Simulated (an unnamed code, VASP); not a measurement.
Two plane-wave programs on PbO2

```xyz
6
Lattice="3.7790 0.0000 0.0000 0.0000 3.7790 0.0000 0.0000 0.0000 5.7581" Properties=species:S:1:pos:R:3 pbc="T T T"
Pb    1.8895    1.8895    2.8790
Pb    0.0000    0.0000    0.0000
O     0.0000    1.8895    3.9460
O     1.8895    0.0000    4.6910
O     1.8895    0.0000    1.8120
O     0.0000    1.8895    1.0670
```

Alike in both runs: functional PBE; k mesh 10 × 10 × 6; occupations gaussian, width 0.1 eV; no spin polarisation.

The unnamed code relaxed the structure, and its values are those at the end. VASP's run is a single point on that final structure, the one shown.

|  | VASP | unnamed code |
| --- | --- | --- |
| version | VASP 6.6.1 | unnamed code |
| potentials or method | VASP PAW PBE potentials, release 64 (Pb_d, O) | scalar-relativistic, plane waves, PAW |
| plane-wave cutoff (eV) | 520 | 420 |
| valence electrons in the cell | 52 | 52 |

```csv
,VASP,unnamed code,unnamed code less VASP
gap on the k mesh at the Fermi level (eV),none,none,-
pressure (GPa),0.2,0.0,-0.24
rms of the force components (eV/Å),0.014,0.001,-0.0134
```

A gap of «none» marks a metal or a gap that the smearing closes.

Neither program's run includes spin-orbit coupling.

Run times:

|  | unnamed code | VASP |
| --- | --- | --- |
| wall time | 50 s | not given |
| run on | 1 thread | 1 core |
| processor | Intel Xeon Platinum 8259CL (Skylake/Cascade Lake) | Intel Xeon 6975P-C (Granite Rapids) |
| launch command | `dft run input.yaml --threads 1 --pin off --max-ram 2560MiB --backend cpu --events-out ev --progress --plain --runs-dir out` | `mpirun -np 1 vasp_std > vasp.out` |

Each time is that of a single run on a host shared with other jobs, which can slow it. The unnamed code's time covers its whole relaxation, of 4 steps. The unnamed code was a development build. These times show the scale of the cost.
